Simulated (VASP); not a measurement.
# SiSn5: single point with PBE

SiSn5:

```xyz
6
Lattice="5.7616 0.0000 0.0000 -2.8808 4.9897 0.0000 0.0000 0.0000 5.4647" Properties=species:S:1:pos:R:3 pbc="T T T"
Si    0.0000    0.0000    0.0000
Sn    1.8539    0.0000    2.7324
Sn    1.9539    3.3842    2.7324
Sn   -0.9269    1.6055    2.7324
Sn    0.0000    3.3265    0.0000
Sn    2.8808    1.6632    0.0000
```

The cell was generated, and may not be a known phase.

```
Program             : VASP 6.6.1
Task                : single point
Functional          : PBE
Potentials or basis : VASP PAW PBE potentials, release 64 (Si, Sn_d)
Cutoff              : 500 eV
k mesh              : 3 × 3 × 3
Occupations         : gaussian, width 0.2 eV
Spin                : no spin polarisation
```

The pressure is 0.0 GPa. The largest force is 0.049 eV/Å. The band gap on the k mesh is zero (bands 37 and 38 overlap by 1.72 eV).

Forces on the atoms (eV/Å):
```
Si   0.000  0.000  0.000
Sn  -0.049  0.000  0.000
Sn   0.024  0.042  0.000
Sn   0.024 -0.042  0.000
Sn   0.000  0.000  0.000
Sn   0.000  0.000  0.000
```

Stress tensor (GPa, compression positive):
```
-0.31  0.00  0.00
 0.00 -0.31  0.00
 0.00  0.00  0.56
```

Levels at points of the mesh, in eV from the Fermi level:
```tsv
k point	band 33	band 34	band 35	band 36	band 37	band 38	band 39	band 40	band 41	band 42
(0.00, 0.00, 0.00)	-3.12	-3.12	-0.72	-0.26	-0.26	0.08	0.53	0.56	0.56	1.00
```

Wall time 48 s on 1 thread of Intel Xeon 8481C, with other jobs on the host, peak memory 0.25 GiB.

Caveat: the k points lie up to 0.42 Å⁻¹ apart, too coarse for converged energies and pressures of a metal; spin-orbit coupling is left out, which moves the levels of the heavy elements.
